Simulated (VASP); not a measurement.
**Cs2AgBiBr6: single point with PBE**

The system is Cs2AgBiBr6.

```xyz
10
Lattice="0.0000 5.7420 5.7420 5.7420 0.0000 5.7420 5.7420 5.7420 0.0000" Properties=species:S:1:pos:R:3 pbc="T T T"
Cs    2.8710    2.8710    2.8710
Cs    8.6130    8.6130    8.6130
Ag    5.7420    5.7420    5.7420
Bi    0.0000    0.0000    0.0000
Br    5.7420    2.8860    5.7420
Br    8.5980    5.7420    5.7420
Br    5.7420    8.5980    5.7420
Br    2.8860    5.7420    5.7420
Br    5.7420    5.7420    2.8860
Br    5.7420    5.7420    8.5980
```

| Quantity | Value |
| --- | --- |
| Program | VASP 6.6.1 |
| Task | single point |
| Functional | PBE |
| Potentials or basis | VASP PAW PBE potentials, release 64 (Cs_sv, Ag, Bi_d, Br) |
| Cutoff | 520 eV |
| k mesh | 4 × 4 × 4 |
| Occupations | gaussian, width 0.02 eV |
| Spin | no spin polarisation |
| Dipole correction | no |
| Further INCAR settings | ALGO = Normal; EDIFF = 1e-06; NBANDS = 54 |

```yaml
Pressure: 0.0 GPa
Band_gap_on_the_k_mesh: 1.33 eV (least direct gap 2.38 eV)
```

Forces on the atoms (eV/Å):
```
Cs   0.000  0.000  0.000
Cs   0.000  0.000  0.000
Ag   0.000  0.000  0.000
Bi   0.000  0.000  0.000
Br   0.000  0.003  0.000
Br  -0.003  0.000  0.000
Br   0.000 -0.003  0.000
Br   0.003  0.000  0.000
Br   0.000  0.000  0.003
Br   0.000  0.000 -0.003
```

Levels at points of the mesh, in eV from the valence-band top:
| k point | band 41 | band 42 | band 43 | band 44 | band 45 | band 46 |
| --- | --- | --- | --- | --- | --- | --- |
| (0.00, 0.00, 0.00) | -0.98 | -0.55 | -0.55 | 2.34 | 2.34 | 2.34 |
| (0.50, 0.00, 0.00) | -1.25 | -1.05 | -1.05 | 1.33 | 3.54 | 3.54 |
| (0.50, 0.50, 0.00) | -0.99 | -0.56 | 0.00 | 2.77 | 2.77 | 3.08 |

Run time: 2.3 min on 1 thread of Intel(R) Xeon(R) 6975P-C (Granite Rapids), on a shared host, peak memory 0.58 GiB.

Caveat: spin-orbit coupling is left out, which moves the levels of the heavy elements. PBE gaps usually lie below the measured ones, often by a third to a half.
